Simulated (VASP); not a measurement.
# Mg2Si (Fm-3m) in VASP: further runs

Runs on Mg2Si. Level: PBE. Tasks: single point.

Program: VASP 6.6.1. These are calculated values, not measurements. Logs are shortened: lines on timing, memory, paths and dates and some standing lists are left out, and cuts for length are marked.

## 1. The cell of the first run

The structure is cubic, space group Fm-3m (No. 225). The conventional cell has a = 6.338 Å, b = 6.338 Å, c = 6.338 Å, α = 90.00°, β = 90.00°, γ = 90.00°. Mg (site symmetry -43m) has 4 Si at 2.74 Å and 6 Mg at 3.17 Å within 3.6 Å. Si (site symmetry m-3m) has 8 Mg at 2.74 Å within 3.6 Å.

## 2. Single point, PBE

Input file INCAR:

```
SYSTEM = Mg2Si
PREC = Accurate ; ENCUT = 600
EDIFF = 1E-6 ; ISMEAR = 0
SIGMA = 0.01 ; LREAL = .FALSE.
LASPH = .TRUE. ; NELM = 120
ALGO = Normal ; ISIF = 2
LWAVE = .FALSE. ; LCHARG = .FALSE.
GGA = PE ; ISYM = 0
NBANDS = 11 ; GGA_COMPAT = .FALSE.
```

Input file KPOINTS:

```
Automatic mesh
0
Gamma
  6 6 6
  0 0 0.5
```

Input file POSCAR:

```
Mg2Si
1.0
    0.0000000000      3.1689705500      3.1689705500
    3.1689705500      0.0000000000      3.1689705500
    3.1689705500      3.1689705500      0.0000000000
Mg Si
2 1
Direct
    0.2500000000      0.2500000000      0.2500000000
    0.7500000000      0.7500000000      0.7500000000
    0.0000000000      0.0000000000      0.0000000000
```

Potentials or basis: VASP PAW PBE potentials, release 64 (Mg, Si).

Run with:

```console
cat potpaw_PBE.64/Mg/POTCAR potpaw_PBE.64/Si/POTCAR > POTCAR
mpirun -np 1 vasp_std > vasp.out
```

OUTCAR:

```text
SYSTEM = Mg2Si
   PREC = Accurate
   ENCUT = 600
   EDIFF = 1E-6
   ISMEAR = 0
   LREAL = .FALSE.
   LASPH = .TRUE.
   NELM = 120
   ISIF = 2
   GGA = PE
   ISYM = 0

 ion  position               nearest neighbor table
   1  0.250  0.250  0.250-   3 2.74   3 2.74   3 2.74   3 2.74   2 3.17   2 3.17   2 3.17   2 3.17
                             2 3.17   2 3.17
   2  0.750  0.750  0.750-   3 2.74   3 2.74   3 2.74   3 2.74   1 3.17   1 3.17   1 3.17   1 3.17
                             1 3.17   1 3.17
   3  0.000  0.000  0.000-   2 2.74   2 2.74   2 2.74   1 2.74   1 2.74   1 2.74   2 2.74   1 2.74

IMPORTANT INFORMATION: All symmetrisations will be switched off!
NOSYMM: (Re-)initialisation of all symmetry stuff for point group C_1.

----------------------------------------------------------------------------------------

                                     Primitive cell

  volume of cell :      63.6480

  direct lattice vectors                    reciprocal lattice vectors
     0.000000000  3.168970550  3.168970550    -0.157779945  0.157779945  0.157779945
     3.168970550  0.000000000  3.168970550     0.157779945 -0.157779945  0.157779945
     3.168970550  3.168970550  0.000000000     0.157779945  0.157779945 -0.157779945

  length of vectors
     4.481601131  4.481601131  4.481601131     0.273282882  0.273282882  0.273282882

  position of ions in fractional coordinates (direct lattice)
     0.250000000  0.250000000  0.250000000
     0.750000000  0.750000000  0.750000000
     0.000000000  0.000000000  0.000000000

  ion indices of the primitive-cell ions
   primitive index   ion index
                 1           1
                 2           2
                 3           3

----------------------------------------------------------------------------------------

 KPOINTS: Automatic mesh

Automatic generation of k-mesh.
 Grid dimensions read from file:
 generate k-points for:    6    6    6

 Generating k-lattice:

  Cartesian coordinates                     Fractional coordinates (reciprocal lattice)
    -0.026296658  0.026296658  0.026296658     0.166666667  0.000000000  0.000000000
     0.026296658 -0.026296658  0.026296658     0.000000000  0.166666667  0.000000000
     0.026296658  0.026296658 -0.026296658     0.000000000  0.000000000  0.166666667

  Length of vectors
     0.045547147  0.045547147  0.045547147

  Shift w.r.t. Gamma in fractional coordinates (k-lattice)
     0.000000000  0.000000000  0.500000000

 Subroutine IBZKPT returns following result:
 ===========================================

 Found    432 irreducible k-points:

 Following reciprocal coordinates:
            Coordinates               Weight
  0.000000  0.000000  0.083333      2.000000
  0.083333  0.000000  0.000000      2.000000
  0.000000  0.083333  0.000000      2.000000
  0.083333  0.083333  0.083333      2.000000
  0.166667  0.000000  0.083333      2.000000
  0.083333  0.166667  0.000000      2.000000
[... 16 lines left out ...]
 -0.250000 -0.333333 -0.333333      2.000000
  0.083333  0.083333 -0.250000      2.000000
 [... further k-points ...]
   k-points           NKPTS =    432   k-points in BZ     NKDIM =    432   number of bands    NBANDS=     11
   number of dos      NEDOS =    301   number of ions     NIONS =      3
   total plane-waves  NPLWV =  46656
   dimension x,y,z NGX =    36 NGY =   36 NGZ =   36
   dimension x,y,z NGXF=    72 NGYF=   72 NGZF=   72
   ions per type =               2   1
   NGX,Y,Z   is equivalent  to a cutoff of  13.35, 13.35, 13.35 a.u.
   NGXF,Y,Z  is equivalent  to a cutoff of  26.71, 26.71, 26.71 a.u.
 SYSTEM =  Mg2Si
   PREC   = accura    normal or accurate (medium, high low for compatibility)
   ISTART =      0    job   : 0-new  1-cont  2-samecut
   ICHARG =      2    charge: 1-file 2-atom 10-const
   ISPIN  =      1    spin polarized calculation?
   LNONCOLLINEAR =      F non collinear calculations
   LSORBIT =      F    spin-orbit coupling
   LASPH  =      T    aspherical Exc in radial PAW
   ENCUT  =  600.0 eV  44.10 Ry    6.64 a.u.   8.95  8.95  8.95*2*pi/ulx,y,z
   NELM   =    120;   NELMIN=  2; NELMDL= -5     # of ELM steps
   EDIFF  = 0.1E-05   stopping-criterion for ELM
   LREAL  =      F    real-space projection
   EDIFFG = 0.1E-04   stopping-criterion for IOM
   NSW    =      0    number of steps for IOM
   IBRION =     -1    ionic relax: 0-MD 1-quasi-New 2-CG
   NFREE  =      0    steps in history (QN), initial steepest desc. (CG)
   ISIF   =      2    stress and relaxation
   ISYM   =      0    0-nonsym 1-usesym 2-fastsym
   POTIM  = 0.5000    time-step for ionic-motion
   TEBEG  =    0.0;   TEEND  =   0.0 temperature during run
   PSTRESS=    0.0 pullay stress
   NELECT =       8.0000    total number of electrons
   NUPDOWN=      -1.0000    fix difference up-down
   EMIN   =  10.00;   EMAX   =-10.00  energy-range for DOS
   EFERMI =   0.00;   METHOD = LEGACY
   ISMEAR =     0;   SIGMA  =   0.01  broadening in eV -4-tet -1-fermi 0-gaus
   EFERMI_NEDOS =   21; number of points for ismear=-14 and -15
   IALGO  =     38    algorithm
   IMIX   =      4    mixing-type and parameters
     AMIX     =   0.40;   BMIX     =  1.00
     AMIX_MAG =   1.60;   BMIX_MAG =  1.00
  volume/ion in A,a.u.               =      21.22       143.17
  Fermi-wavevector in a.u.,A,eV,Ry     =   0.820056  1.549680  9.149798  0.672491
  Thomas-Fermi vector in A             =   1.930970
   LORBIT       =      0    0 simple, 1 ext, 2 COOP (PROOUT), +10 PAW based schemes
   GGA     = PE    functional components
   LHFCALC =     F    Hartree Fock is set to
   AEXX    =    0.0000 exact exchange contribution
   IVDW    =     0    specifies the selected vdW correction
   LEPSILON=     F    determine dielectric tensor
   LRPA    =     F    only Hartree local field effects (RPA)
 non-spin polarized calculation
 Gauss-broadening in eV      SIGMA  =   0.01
  energy-cutoff  :      600.00
  volume of cell :       63.65
 maximum number of plane-waves:      2146
   NGX = 17   NGY = 17   NGZ = 17

 number of electron       8.0000000 magnetization

 Free energy of the ion-electron system (eV)
  ---------------------------------------------------
  ext. energy  EPLUGINS =         0.00000000
  ---------------------------------------------------
  free energy    TOTEN  =        -8.91670885 eV

  energy without entropy =       -8.91670885  energy(sigma->0) =       -8.91670885

 E-fermi :   3.6114     XC(G=0):  -8.8099

 val. band max:        3.5568519220   @ k =   0.0000   0.0833   0.0000
 cond. band min:       3.9924499883   @ k =   0.0833   0.5000   0.5000
 fundamental gap:      0.4355980664
 Fermi energy:         3.6113800370

 k-point     1 :       0.0000    0.0000    0.0833
  band No.  band energies     occupation
      1      -5.4418      2.00000
      2       3.0118      2.00000
      3       3.5569      2.00000
      4       3.5569      2.00000
      5       5.7577      0.00000
      6       6.3477      0.00000
      7       6.3477      0.00000
      8       6.4951      0.00000
      9       8.9342      0.00000
     10       8.9342      0.00000
     11      10.4538      0.00000

 k-point     2 :       0.0833    0.0000    0.0000
  band No.  band energies     occupation
      1      -5.4418      2.00000
      2       3.0118      2.00000
      3       3.5569      2.00000
      4       3.5569      2.00000
      5       5.7577      0.00000
      6       6.3477      0.00000
      7       6.3477      0.00000
      8       6.4951      0.00000
      9       8.9342      0.00000
     10       8.9342      0.00000
     11      10.4538      0.00000

 k-point     3 :       0.0000    0.0833    0.0000
  band No.  band energies     occupation
      1      -5.4418      2.00000
      2       3.0118      2.00000
      3       3.5569      2.00000
      4       3.5569      2.00000
      5       5.7577      0.00000
      6       6.3477      0.00000
      7       6.3477      0.00000
      8       6.4951      0.00000
      9       8.9342      0.00000
     10       8.9342      0.00000
     11      10.4538      0.00000

 k-point     4 :       0.0833    0.0833    0.0833
  band No.  band energies     occupation
      1      -5.4418      2.00000
      2       3.0118      2.00000
      3       3.5569      2.00000
      4       3.5569      2.00000
      5       5.7577      0.00000
      6       6.3477      0.00000
      7       6.3477      0.00000
      8       6.4951      0.00000
      9       8.9342      0.00000
     10       8.9342      0.00000
     11      10.4538      0.00000

 k-point     5 :       0.1667    0.0000    0.0833
  band No.  band energies     occupation
      1      -5.2760      2.00000
      2       2.2475      2.00000
      3       3.1415      2.00000
      4       3.2672      2.00000
      5       5.8577      0.00000
      6       6.2791      0.00000
      7       6.9486      0.00000
      8       7.1475      0.00000
      9       8.0794      0.00000
     10       9.2241      0.00000
     11      10.7632      0.00000
[... 211 lines left out ...]
 k-point    21 :       0.0833   -0.2500    0.0833
  band No.  band energies     occupation
      1      -4.6705      2.00000
      2       0.2080      2.00000
      3       2.8082      2.00000
      4       2.8358      2.00000
      5       5.5044      0.00000
      6       6.3110      0.00000
      7       6.9407      0.00000
      8       7.8244      0.00000
      9       9.5623      0.00000
     10       9.8469      0.00000
     11      10.3713      0.00000

 k-point    22 :       0.3333    0.0833    0.0000
  band No.  band energies     occupation
      1      -4.6705      2.00000
      2       0.2080      2.00000
      3       2.8082      2.00000
      4       2.8358      2.00000
      5       5.5044      0.00000
      6       6.3110      0.00000
      7       6.9407      0.00000
      8       7.8244      0.00000
      9       9.5623      0.00000
     10       9.8469      0.00000
     11      10.3713      0.00000

 k-point    23 :      -0.2500   -0.3333   -0.3333
  band No.  band energies     occupation
      1      -4.6705      2.00000
      2       0.2080      2.00000
      3       2.8082      2.00000
      4       2.8358      2.00000
      5       5.5044      0.00000
      6       6.3110      0.00000
      7       6.9407      0.00000
      8       7.8244      0.00000
      9       9.5623      0.00000
     10       9.8469      0.00000
     11      10.3713      0.00000

 k-point    24 :       0.0833    0.0833   -0.2500
  band No.  band energies     occupation
      1      -4.6705      2.00000
      2       0.2080      2.00000
      3       2.8082      2.00000
      4       2.8358      2.00000
      5       5.5044      0.00000
      6       6.3110      0.00000
      7       6.9407      0.00000
      8       7.8244      0.00000
      9       9.5623      0.00000
     10       9.8469      0.00000
     11      10.3713      0.00000

 [... further k-points ...]
[... 5 lines left out ...]
  --------------------------------------------------------------------------------------
  -------------------------------------------------------------------------------------
  Total        0.2316643      0.2316625      0.2316650     -0.0000023      0.0000044     -0.0000017
  in kB        5.8315652      5.8315189      5.8315824     -0.0000583      0.0001111     -0.0000424
  external PRESSURE =       5.8315555 kB  Pullay stress =       0.0000000 kB

 VOLUME and BASIS-vectors are now :
 -----------------------------------------------------------------------------
  energy-cutoff  :      600.00
  volume of cell :       63.65
      direct lattice vectors                 reciprocal lattice vectors
     0.000000000  3.168970550  3.168970550    -0.157779945  0.157779945  0.157779945
     3.168970550  0.000000000  3.168970550     0.157779945 -0.157779945  0.157779945
     3.168970550  3.168970550  0.000000000     0.157779945  0.157779945 -0.157779945

 POSITION                                       TOTAL-FORCE (eV/Angst)
 -----------------------------------------------------------------------------------
      1.58449      1.58449      1.58449         0.000000     -0.000001      0.000000
      4.75346      4.75346      4.75346        -0.000000     -0.000001      0.000000
      0.00000      0.00000      0.00000         0.000000      0.000002     -0.000000
 -----------------------------------------------------------------------------------
    total drift:                                0.000000      0.000001     -0.000000

  FREE ENERGIE OF THE ION-ELECTRON SYSTEM (eV)
  ---------------------------------------------------
  free  energy   TOTEN  =        -8.9167088469 eV

  energy  without entropy=       -8.9167088469  energy(sigma->0) =       -8.91670885
```

It took 3.8 min on 1 thread of Intel Xeon 8259CL, shared host; peak memory 0.52 GiB.

Results:

* Free energy: -8.9167 eV
* Pressure: 0.6 GPa
* Band gap on the k mesh: 0.44 eV (least direct gap 2.00 eV)

Levels at points of the mesh, in eV from the valence-band top:
```tsv
k point	band 1	band 2	band 3	band 4	band 5	band 6	band 7	band 8	band 9
(0.00, 0.00, 0.08)	-9.00	-0.55	0.00	0.00	2.20	2.79	2.79	2.94	5.38
```

Caveat: semilocal functionals underestimate gaps, and a narrow one can read as zero; a shifted mesh leaves out Γ, where band edges can lie.

## 3. Single point, PBE

Input file INCAR:

```
ALGO = Normal ; EDIFF = 1E-6
ENCUT = 600 ; GGA = PE
GGA_COMPAT = False ; ISIF = 2
ISMEAR = 0 ; ISYM = 0
LASPH = True ; LCHARG = False
LREAL = False ; LWAVE = False
NBANDS = 11 ; NELM = 120
PREC = Accurate ; SIGMA = 0.01
```

Input file KPOINTS:

```
k-points
0
Gamma
  6 6 6
```

POSCAR is that of step 2.

Potentials or basis: VASP PAW PBE potentials, release 64 (Mg, Si).

Run with:

```console
cat potpaw_PBE.64/Mg/POTCAR potpaw_PBE.64/Si/POTCAR > POTCAR
mpirun -np 1 vasp_std > vasp.out
```

Wall time 66 s (1 thread of Intel Xeon 8259CL, shared host); peak memory 0.27 GiB.

It converged, with:

```
Free energy            : -8.8949 eV
Pressure               : 0.6 GPa
Band gap on the k mesh : 0.19 eV (least direct gap 1.91 eV)
```

Levels at points of the mesh, in eV from the valence-band top:
```tsv
k point	band 1	band 2	band 3	band 4	band 5	band 6	band 7	band 8
(0.00, 0.00, 0.00)	-9.14	0.00	0.00	0.00	1.91	2.57	2.57	2.57
(0.50, 0.00, 0.00)	-7.70	-4.78	-0.70	-0.70	1.28	2.55	2.55	5.02
(0.00, 0.50, 0.00)	-7.70	-4.78	-0.70	-0.70	1.28	2.55	2.55	5.02
(0.00, 0.00, 0.50)	-7.70	-4.78	-0.70	-0.70	1.28	2.55	2.55	5.02
(0.50, 0.50, 0.50)	-7.70	-4.78	-0.70	-0.70	1.28	2.55	2.55	5.02
(0.50, 0.50, 0.00)	-7.14	-4.45	-1.95	-1.95	0.19	0.41	7.96	7.96
(0.00, 0.50, 0.50)	-7.14	-4.45	-1.95	-1.95	0.19	0.41	7.96	7.96
(0.50, 0.00, 0.50)	-7.14	-4.45	-1.95	-1.95	0.19	0.41	7.96	7.96
```

Caveat: semilocal functionals underestimate gaps, and a narrow one can read as zero.
